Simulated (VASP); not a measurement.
# Mg16O in VASP: further runs

Mg16O is run at these levels: PBE; tasks: single point.

Program: VASP 6.6.1. These are calculated values, not measurements. Logs are shortened: lines on timing, memory, paths and dates and some standing lists are left out, and cuts for length are marked.

### 1 The cell of the first run

The cell holds a slab with vacuum, 17 atoms: a = 6.420 Å, b = 6.420 Å, c = 24.715 Å, α = 90.00°, β = 90.00°, γ = 120.00°.

### 2 Single point, PBE

The input, INCAR:

```
  PREC = Accurate
  ENCUT = 520
  EDIFF = 1E-6
  ISMEAR = 0
  SIGMA = 0.1
  LREAL = Auto
  LASPH = True
  NELM = 60
  ALGO = Normal
  ISIF = 2
  LWAVE = False
  LCHARG = False
  LDIPOL = True
  IDIPOL = 3
  DIPOL = 0.5 0.5 0.336
  GGA = PE
  NBANDS = 33
```

The input, KPOINTS:

```
Automatic mesh
0
Gamma
  6 6 1
```

The input, POSCAR:

```
Mg16O
1.0
    6.4201385705      0.0000000000      0.0000000000
   -3.2100692852      5.5600030979      0.0000000000
    0.0000000000      0.0000000000     24.7147783802
Mg O
16 1
Direct
    0.3333333333      0.1666666667      0.1618464847
    0.3333333333      0.6666666667      0.1618464847
    0.8333333333      0.1666666667      0.1618464847
    0.8333333333      0.6666666667      0.1618464847
    0.1666666667      0.3333333333      0.2657906286
    0.1666666667      0.8333333333      0.2657906286
    0.6666666667      0.3333333333      0.2657906286
    0.6666666667      0.8333333333      0.2657906286
    0.3333333333      0.1666666667      0.3682830748
    0.3333333333      0.6666666667      0.3682830748
    0.8333333333      0.1666666667      0.3682830748
    0.8333333333      0.6666666667      0.3682830748
    0.1666666667      0.3333333333      0.4739989249
    0.1666666667      0.8333333333      0.4739989249
    0.6666666667      0.3333333333      0.4739989249
    0.6666666667      0.8333333333      0.4739989249
    0.3888888889      0.1111111111      0.6289669339
```

Potentials or basis: VASP PAW PBE potentials, release 64 (Mg, O).

Launch:

```console
$ cat potpaw_PBE.64/Mg/POTCAR potpaw_PBE.64/O/POTCAR > POTCAR
$ mpirun -np 1 vasp_std > vasp.out
```

OUTCAR:

```text
PREC = Accurate
   ENCUT = 520
   EDIFF = 1E-6
   ISMEAR = 0
   LREAL = Auto
   LASPH = True
   NELM = 60
   ISIF = 2
   GGA = PE

 ion  position               nearest neighbor table
   1  0.333  0.167  0.162-   5 3.17   7 3.17   6 3.17   3 3.21   3 3.21   2 3.21   2 3.21   4 3.21
                             4 3.21
   2  0.333  0.667  0.162-   6 3.17   8 3.17   5 3.17   4 3.21   4 3.21   1 3.21   1 3.21   3 3.21
                             3 3.21
   3  0.833  0.167  0.162-   7 3.17   5 3.17   8 3.17   1 3.21   1 3.21   4 3.21   4 3.21   2 3.21
                             2 3.21
   4  0.833  0.667  0.162-   8 3.17   6 3.17   7 3.17   2 3.21   2 3.21   3 3.21   3 3.21   1 3.21
                             1 3.21
   5  0.167  0.333  0.266-   9 3.14  11 3.14  10 3.14   1 3.17   3 3.17   2 3.17   7 3.21   7 3.21
                             6 3.21   6 3.21   8 3.21   8 3.21
   6  0.167  0.833  0.266-  10 3.14  12 3.14   9 3.14   2 3.17   4 3.17   1 3.17   8 3.21   8 3.21
                             5 3.21   5 3.21   7 3.21   7 3.21
   7  0.667  0.333  0.266-  11 3.14   9 3.14  12 3.14   3 3.17   1 3.17   4 3.17   5 3.21   5 3.21
                             8 3.21   8 3.21   6 3.21   6 3.21
   8  0.667  0.833  0.266-  12 3.14  10 3.14  11 3.14   4 3.17   2 3.17   3 3.17   6 3.21   6 3.21
                             7 3.21   7 3.21   5 3.21   5 3.21
   9  0.333  0.167  0.368-   5 3.14   7 3.14   6 3.14  13 3.20  15 3.20  14 3.20  11 3.21  11 3.21
                            10 3.21  10 3.21  12 3.21  12 3.21
  10  0.333  0.667  0.368-   6 3.14   8 3.14   5 3.14  14 3.20  16 3.20  13 3.20  12 3.21  12 3.21
                             9 3.21   9 3.21  11 3.21  11 3.21
  11  0.833  0.167  0.368-   7 3.14   5 3.14   8 3.14  15 3.20  13 3.20  16 3.20   9 3.21   9 3.21
                            12 3.21  12 3.21  10 3.21  10 3.21
  12  0.833  0.667  0.368-   8 3.14   6 3.14   7 3.14  16 3.20  14 3.20  15 3.20  10 3.21  10 3.21
                            11 3.21  11 3.21   9 3.21   9 3.21
  13  0.167  0.333  0.474-   9 3.20  11 3.20  10 3.20  15 3.21  15 3.21  14 3.21  14 3.21  16 3.21
                            16 3.21
  14  0.167  0.833  0.474-  10 3.20  12 3.20   9 3.20  16 3.21  16 3.21  13 3.21  13 3.21  15 3.21
                            15 3.21
  15  0.667  0.333  0.474-  11 3.20   9 3.20  12 3.20  13 3.21  13 3.21  16 3.21  16 3.21  14 3.21
                            14 3.21
  16  0.667  0.833  0.474-  12 3.20  10 3.20  11 3.20  14 3.21  14 3.21  15 3.21  15 3.21  13 3.21
                            13 3.21
  17  0.389  0.111  0.629-

  LATTYP: Found a hexagonal cell.
 ALAT       =     6.4201385705
 C/A-ratio  =     3.8495708634

  Lattice vectors:

 A1 = (   6.4201385705,   0.0000000000,   0.0000000000)
 A2 = (  -3.2100692852,   5.5600030979,   0.0000000000)
 A3 = (   0.0000000000,   0.0000000000,  24.7147783802)

Analysis of symmetry for initial positions (statically):
=====================================================================
 Subroutine PRICEL returns:
[... 165 lines left out ...]
  Fermi-wavevector in a.u.,A,eV,Ry     =   0.573866  1.084450  4.480703  0.329322
  Thomas-Fermi vector in A             =   1.615322
   LORBIT       =      0    0 simple, 1 ext, 2 COOP (PROOUT), +10 PAW based schemes
   GGA     = PE    functional components
   LHFCALC =     F    Hartree Fock is set to
   AEXX    =    0.0000 exact exchange contribution
   IVDW    =     0    specifies the selected vdW correction
   LEPSILON=     F    determine dielectric tensor
   LRPA    =     F    only Hartree local field effects (RPA)
 non-spin polarized calculation
 Gauss-broadening in eV      SIGMA  =   0.10
  energy-cutoff  :      520.00
  volume of cell :      882.22
 maximum number of plane-waves:     23826
   NGX = 23   NGY = 23   NGZ = 91

 dipolmoment           0.000000      0.000000     -0.374094 electrons x Angstroem

 number of electron      37.9999996 magnetization

 dipolmoment           0.000000      0.000000      0.763675 electrons x Angstroem

 Free energy of the ion-electron system (eV)
  ---------------------------------------------------
  ext. energy  EPLUGINS =         0.00000000
  ---------------------------------------------------
  free energy    TOTEN  =       -22.90460329 eV

  energy without entropy =      -22.74318380  energy(sigma->0) =      -22.82389355

 E-fermi :  -1.9426     XC(G=0):  -4.4561

 val. band max:       -1.9428630852   @ k =   0.1667   0.1667   0.0000
 cond. band min:      -1.9420949704   @ k =  -0.1667   0.3333   0.0000
 fundamental gap:      0.0007681148
 Fermi energy:        -1.9426425580

 k-point     1 :       0.0000    0.0000    0.0000
  band No.  band energies     occupation
      1     -16.7576      2.00000
      2      -8.5787      2.00000
      3      -7.7427      2.00000
      4      -6.4354      2.00000
      5      -4.5683      2.00000
      6      -3.8457      2.00000
[... 431 lines left out ...]
     30       0.9629      0.00000
     31       1.0084      0.00000
 [bands above 31 left out]

------------------------ aborting loop because EDIFF is reached ----------------------------------------

 vacuum level on the upper side and lower side of the slab       (xc-potential included)         1.885        -1.906

  FORCE on cell =-STRESS in cart. coord.  units (eV):
  Direction    XX          YY          ZZ          XY          YZ          ZX
  --------------------------------------------------------------------------------------
  -------------------------------------------------------------------------------------
  Total       -4.0710125     -4.0998422     -0.3986623     -0.0249672     -0.0079172      0.0137130
  in kB       -7.3932751     -7.4456320     -0.7240017     -0.0453424     -0.0143782      0.0249038
  external PRESSURE =      -5.1876362 kB  Pullay stress =       0.0000000 kB

 VOLUME and BASIS-vectors are now :
 -----------------------------------------------------------------------------
  energy-cutoff  :      520.00
  volume of cell :      882.22
      direct lattice vectors                 reciprocal lattice vectors
     6.420138570  0.000000000  0.000000000     0.155759878  0.089928007  0.000000000
    -3.210069285  5.560003098  0.000000000     0.000000000  0.179856015  0.000000000
     0.000000000  0.000000000 24.714778380     0.000000000  0.000000000  0.040461621

 POSITION                                       TOTAL-FORCE (eV/Angst)
 -----------------------------------------------------------------------------------
      1.60503      0.92667      4.00000         0.009277     -0.005356     -0.088573
     -0.00000      3.70667      4.00000        -0.000231      0.010887     -0.089695
      4.81510      0.92667      4.00000        -0.009543     -0.005243     -0.089695
      3.21007      3.70667      4.00000         0.000329     -0.000190     -0.092998
      0.00000      1.85333      6.56896         0.003327     -0.001921     -0.020640
     -1.60503      4.63334      6.56896         0.003593      0.006140     -0.012491
[... 9 lines left out ...]
      1.60503      4.63334     11.71478        -0.000929      0.000536      0.132359
      2.14005      0.61778     15.54478         0.002579     -0.001489     -0.725724
 -----------------------------------------------------------------------------------
    total drift:                                0.000061     -0.000035      0.017328

  FREE ENERGIE OF THE ION-ELECTRON SYSTEM (eV)
  ---------------------------------------------------
  free  energy   TOTEN  =       -22.9046032940 eV

  energy  without entropy=      -22.7431837991  energy(sigma->0) =      -22.82389355

 vacuum level on the upper side and lower side of the slab         5.687         1.819
```

stdout:

```text
POSCAR found type information on POSCAR MgO
 POSCAR found :  2 types and      17 ions
 scaLAPACK will be used
 LDA part: xc-table for (Slater+PW92), standard interpolation
 POSCAR, INCAR and KPOINTS ok, starting setup
 FFT: planning ... GRIDC
 FFT: planning ... GRID_SOFT
 FFT: planning ... GRID
 WAVECAR not read
 entering main loop
```

Run time: 14 min. Hardware: 1 thread of AMD EPYC 9R45 (Zen 5), shared host; peak memory 0.91 GiB.

What came out:

* Free energy: -22.9046 eV
* Largest force: 0.726 eV/Å
* Band gap on the k mesh: zero (bands 19 and 20 overlap by 0.38 eV)

Forces in eV/Å, atoms in the order of the input:
```
Mg   0.009 -0.005 -0.089
Mg   0.000  0.011 -0.090
Mg  -0.010 -0.005 -0.090
Mg   0.000  0.000 -0.093
Mg   0.003 -0.002 -0.021
Mg   0.004  0.006 -0.012
Mg  -0.004 -0.006 -0.012
Mg  -0.004  0.002 -0.015
Mg   0.001  0.000  0.092
Mg   0.000  0.002  0.067
Mg  -0.002 -0.001  0.067
Mg   0.001  0.000  0.059
Mg   0.010 -0.006  0.171
Mg   0.010  0.030  0.280
Mg  -0.021 -0.023  0.280
Mg  -0.001  0.001  0.132
O    0.003 -0.001 -0.726
```

### 3 Single point, PBE

The input, INCAR:

```
SYSTEM = Mg16O
PREC = Accurate
ENCUT = 520
EDIFF = 1E-7
ISMEAR = 0
SIGMA = 0.1
LREAL = Auto
LASPH = .TRUE.
NELM = 60
ALGO = Normal
ISIF = 2
LWAVE = .FALSE.
LCHARG = .FALSE.
LDIPOL = .TRUE.
IDIPOL = 3
DIPOL = 0.5 0.5 0.330
GGA = PE
NBANDS = 33
```

The input, KPOINTS:

```
Automatic mesh
0
G
  6 6 1
  0 0 0
```

Changes to POSCAR since step 2:

```diff
@@ -24,2 +24,2 @@
     0.6666666667      0.8333333333      0.4739989249
-    0.3888888889      0.1111111111      0.6289669339
+    0.4444444444      0.0555555556      0.5290267296
```

Potentials or basis: VASP PAW PBE potentials, release 64 (Mg, O).

Launch:

```console
$ cat potpaw_PBE.64/Mg/POTCAR potpaw_PBE.64/O/POTCAR > POTCAR
$ mpirun -np 1 vasp_std > vasp.out
```

It took 9.1 min on 1 thread of AMD EPYC 9R45 (Zen 5), shared host; peak memory 0.9 GiB.

The run converged. Its results:

```yaml
Free_energy: -28.9903 eV
Largest_force: 2.840 eV/Å
Band_gap_on_the_k_mesh: zero (bands 19 and 20 overlap by 1.17 eV)
```

Forces in eV/Å, atoms in the order of the input:
```
Mg   0.005 -0.003 -0.040
Mg   0.012  0.018 -0.050
Mg  -0.009 -0.020 -0.050
Mg  -0.008  0.005 -0.061
Mg  -0.002  0.001  0.011
Mg   0.002  0.008 -0.040
Mg  -0.006 -0.006 -0.040
Mg  -0.005  0.003 -0.005
Mg  -0.012  0.007 -0.017
Mg   0.012 -0.007  0.079
Mg   0.012 -0.007  0.079
Mg   0.026 -0.015  0.117
Mg   0.117 -0.068 -0.009
Mg   0.698  0.777  1.206
Mg  -0.324 -0.993  1.206
Mg  -0.600  0.346  0.453
O    0.081 -0.047 -2.838
```

Levels at points of the mesh, in eV from the Fermi level:
| k point | band 16 | band 17 | band 18 | band 19 | band 20 | band 21 | band 22 | band 23 |
| --- | --- | --- | --- | --- | --- | --- | --- | --- |
| (0.00, 0.00, 0.00) | -1.13 | -1.09 | -0.92 | -0.79 | -0.69 | -0.50 | 0.25 | 0.25 |
| (0.50, 0.00, 0.00) | -1.07 | -0.57 | -0.38 | 0.48 | 0.49 | 0.90 | 1.08 | 1.53 |
| (0.50, 0.50, 0.00) | -0.93 | -0.69 | -0.35 | 0.48 | 0.52 | 0.78 | 1.27 | 1.52 |

### 4 Single point, PBE

The input, INCAR:

```
PREC = Accurate ; ENCUT = 520
EDIFF = 1E-6 ; ISMEAR = 0
SIGMA = 0.1 ; LREAL = Auto
LASPH = T ; NELM = 60
ALGO = Normal ; ISIF = 2
LWAVE = F ; LCHARG = F
LDIPOL = T ; IDIPOL = 3
DIPOL = 0.5 0.5 0.332 ; GGA = PE
NBANDS = 33
```

The input, KPOINTS:

```
Automatic mesh
0
Gamma
  6 6 1
```

Changes to POSCAR since step 3:

```diff
@@ -24,2 +24,2 @@
     0.6666666667      0.8333333333      0.4739989249
-    0.4444444444      0.0555555556      0.5290267296
+    0.4444444444      0.0555555556      0.5642283401
```

Potentials or basis: VASP PAW PBE potentials, release 64 (Mg, O).

Launch:

```console
$ cat potpaw_PBE.64/Mg/POTCAR potpaw_PBE.64/O/POTCAR > POTCAR
$ mpirun -np 1 vasp_std > vasp.out
```

OUTCAR:

```text
PREC = Accurate
   ENCUT = 520
   EDIFF = 1E-6
   ISMEAR = 0
   LREAL = Auto
   LASPH = T
   NELM = 60
   ISIF = 2
   GGA = PE

 ion  position               nearest neighbor table
   1  0.333  0.167  0.162-   5 3.17   7 3.17   6 3.17   3 3.21   3 3.21   2 3.21   2 3.21   4 3.21
                             4 3.21
   2  0.333  0.667  0.162-   6 3.17   8 3.17   5 3.17   4 3.21   4 3.21   1 3.21   1 3.21   3 3.21
                             3 3.21
   3  0.833  0.167  0.162-   7 3.17   5 3.17   8 3.17   1 3.21   1 3.21   4 3.21   4 3.21   2 3.21
                             2 3.21
   4  0.833  0.667  0.162-   8 3.17   6 3.17   7 3.17   2 3.21   2 3.21   3 3.21   3 3.21   1 3.21
                             1 3.21
   5  0.167  0.333  0.266-   9 3.14  11 3.14  10 3.14   1 3.17   3 3.17   2 3.17   7 3.21   7 3.21
                             6 3.21   6 3.21   8 3.21   8 3.21
   6  0.167  0.833  0.266-  10 3.14  12 3.14   9 3.14   2 3.17   4 3.17   1 3.17   8 3.21   8 3.21
                             5 3.21   5 3.21   7 3.21   7 3.21
   7  0.667  0.333  0.266-  11 3.14   9 3.14  12 3.14   3 3.17   1 3.17   4 3.17   5 3.21   5 3.21
                             8 3.21   8 3.21   6 3.21   6 3.21
   8  0.667  0.833  0.266-  12 3.14  10 3.14  11 3.14   4 3.17   2 3.17   3 3.17   6 3.21   6 3.21
                             7 3.21   7 3.21   5 3.21   5 3.21
   9  0.333  0.167  0.368-   5 3.14   7 3.14   6 3.14  13 3.20  15 3.20  14 3.20  11 3.21  11 3.21
                            10 3.21  10 3.21  12 3.21  12 3.21
  10  0.333  0.667  0.368-   6 3.14   8 3.14   5 3.14  14 3.20  16 3.20  13 3.20  12 3.21  12 3.21
                             9 3.21   9 3.21  11 3.21  11 3.21
  11  0.833  0.167  0.368-   7 3.14   5 3.14   8 3.14  15 3.20  13 3.20  16 3.20   9 3.21   9 3.21
                            12 3.21  12 3.21  10 3.21  10 3.21
  12  0.833  0.667  0.368-   8 3.14   6 3.14   7 3.14  16 3.20  14 3.20  15 3.20  10 3.21  10 3.21
                            11 3.21  11 3.21   9 3.21   9 3.21
  13  0.167  0.333  0.474-   9 3.20  11 3.20  10 3.20  15 3.21  15 3.21  14 3.21  14 3.21  16 3.21
                            16 3.21
  14  0.167  0.833  0.474-  17 2.76  10 3.20  12 3.20   9 3.20  16 3.21  16 3.21  13 3.21  13 3.21
                            15 3.21  15 3.21
  15  0.667  0.333  0.474-  17 2.76  11 3.20   9 3.20  12 3.20  13 3.21  13 3.21  16 3.21  16 3.21
                            14 3.21  14 3.21
[... 203 lines left out ...]

 Free energy of the ion-electron system (eV)
  ---------------------------------------------------
  ext. energy  EPLUGINS =         0.00000000
  ---------------------------------------------------
  free energy    TOTEN  =       -25.94104340 eV

  energy without entropy =      -25.89492441  energy(sigma->0) =      -25.91798390

 E-fermi :  -1.7396     XC(G=0):  -4.3306

 val. band max:       -1.7558934057   @ k =   0.3333   0.0000   0.0000
 cond. band min:      -1.6974869870   @ k =  -0.3333   0.3333   0.0000
 fundamental gap:      0.0584064187
 Fermi energy:        -1.7396286516

 k-point     1 :       0.0000    0.0000    0.0000
  band No.  band energies     occupation
      1     -16.7335      2.00000
      2      -8.3875      2.00000
      3      -7.5272      2.00000
      4      -6.1985      2.00000
      5      -4.3334      2.00000
      6      -3.6616      2.00000
[... 431 lines left out ...]
     30       1.2666      0.00000
     31       1.4059      0.00000
 [bands above 31 left out]

------------------------ aborting loop because EDIFF is reached ----------------------------------------

 vacuum level on the upper side and lower side of the slab       (xc-potential included)         1.380        -1.388

  FORCE on cell =-STRESS in cart. coord.  units (eV):
  Direction    XX          YY          ZZ          XY          YZ          ZX
  --------------------------------------------------------------------------------------
  -------------------------------------------------------------------------------------
  Total       -4.4504430     -4.8732727     -6.5618277     -0.3661812      0.0350137     -0.0606456
  in kB       -8.0823504     -8.8502419    -11.9167890     -0.6650135      0.0635877     -0.1101371
  external PRESSURE =      -9.6164604 kB  Pullay stress =       0.0000000 kB

 VOLUME and BASIS-vectors are now :
 -----------------------------------------------------------------------------
  energy-cutoff  :      520.00
  volume of cell :      882.22
      direct lattice vectors                 reciprocal lattice vectors
     6.420138570  0.000000000  0.000000000     0.155759878  0.089928007  0.000000000
    -3.210069285  5.560003098  0.000000000     0.000000000  0.179856015  0.000000000
     0.000000000  0.000000000 24.714778380     0.000000000  0.000000000  0.040461621

 POSITION                                       TOTAL-FORCE (eV/Angst)
 -----------------------------------------------------------------------------------
      1.60503      0.92667      4.00000         0.011696     -0.006753     -0.048267
     -0.00000      3.70667      4.00000         0.008144      0.020841     -0.055598
      4.81510      0.92667      4.00000        -0.013976     -0.017473     -0.055598
      3.21007      3.70667      4.00000        -0.005303      0.003062     -0.070277
      0.00000      1.85333      6.56896        -0.002829      0.001633      0.000738
     -1.60503      4.63334      6.56896         0.008205      0.006655     -0.013122
[... 9 lines left out ...]
      1.60503      4.63334     11.71478        -0.281050      0.162264      0.490111
      2.67506      0.30889     13.94478        -0.028103      0.016225     -3.379928
 -----------------------------------------------------------------------------------
    total drift:                                0.000221     -0.000128      0.010064

  FREE ENERGIE OF THE ION-ELECTRON SYSTEM (eV)
  ---------------------------------------------------
  free  energy   TOTEN  =       -25.9410434026 eV

  energy  without entropy=      -25.8949244070  energy(sigma->0) =      -25.91798390

 vacuum level on the upper side and lower side of the slab         4.795         1.968
```

OSZICAR:

```text
N       E                     dE             d eps       ncg     rms          rms(c)
DAV:   1     0.121274240587E+03    0.12127E+03   -0.99475E+03   858   0.764E+02
DAV:   2    -0.620446423210E+00   -0.12189E+03   -0.11535E+03  1140   0.116E+02
[... 16 lines left out ...]
DAV:  19    -0.259409703732E+02   -0.52806E-04   -0.11194E-03  1040   0.909E-02    0.959E-02
DAV:  20    -0.259409397306E+02    0.30643E-04   -0.36375E-04  1124   0.503E-02    0.168E-02
DAV:  21    -0.259410186592E+02   -0.78929E-04   -0.70840E-05   970   0.288E-02    0.834E-03
DAV:  22    -0.259410470523E+02   -0.28393E-04   -0.42674E-05  1219   0.203E-02    0.310E-02
DAV:  23    -0.259410433179E+02    0.37344E-05   -0.36441E-05  1211   0.133E-02    0.216E-03
DAV:  24    -0.259410434026E+02   -0.84641E-07   -0.29994E-06   889   0.579E-03
   1 F= -.25941043E+02 E0= -.25917984E+02  d E =-.461190E-01
```

stdout:

```text
POSCAR found type information on POSCAR MgO
 POSCAR found :  2 types and      17 ions
 scaLAPACK will be used
 LDA part: xc-table for (Slater+PW92), standard interpolation
 POSCAR, INCAR and KPOINTS ok, starting setup
 FFT: planning ... GRIDC
 FFT: planning ... GRID_SOFT
 FFT: planning ... GRID
 WAVECAR not read
 entering main loop
```

Wall time 8.5 min (1 thread of AMD EPYC 9R45 (Zen 5), shared host); peak memory 0.9 GiB.

What came out:

| Item | Value |
| --- | --- |
| Free energy | -25.9410 eV |
| Largest force | 3.380 eV/Å |
| Band gap on the k mesh | zero (bands 19 and 20 overlap by 0.95 eV) |

Forces on the atoms (eV/Å):
```
Mg   0.012 -0.007 -0.048
Mg   0.008  0.021 -0.056
Mg  -0.014 -0.017 -0.056
Mg  -0.005  0.003 -0.070
Mg  -0.003  0.002  0.001
Mg   0.008  0.007 -0.013
Mg  -0.002 -0.010 -0.013
Mg  -0.011  0.006  0.002
Mg   0.014 -0.008  0.087
Mg  -0.003  0.016  0.097
Mg  -0.016 -0.005  0.097
Mg   0.017 -0.010  0.086
Mg   0.089 -0.052  0.173
Mg   0.432  0.501  1.301
Mg  -0.218 -0.625  1.301
Mg  -0.281  0.162  0.490
O   -0.028  0.016 -3.380
```

### 5 Overview

| cell | gap on the mesh (eV) | largest force (eV/Å) |
| --- | --- | --- |
| as given, atomic positions A | none | 0.73 |
| as given, atomic positions B | none | 2.84 |
| as given, atomic positions C | none | 3.38 |

Alike in all rows: task single point; level PBE; potentials or basis VASP PAW PBE potentials, release 64 (Mg, O); no spin polarisation; k mesh 6 × 6 × 1; cutoff (eV) 520; smearing gaussian 0.1 eV.

Total energies depend on the potentials used, so only differences within one code and one set of settings carry meaning.

The gap in the log of VASP goes by the Fermi energy; the results here count the filled bands.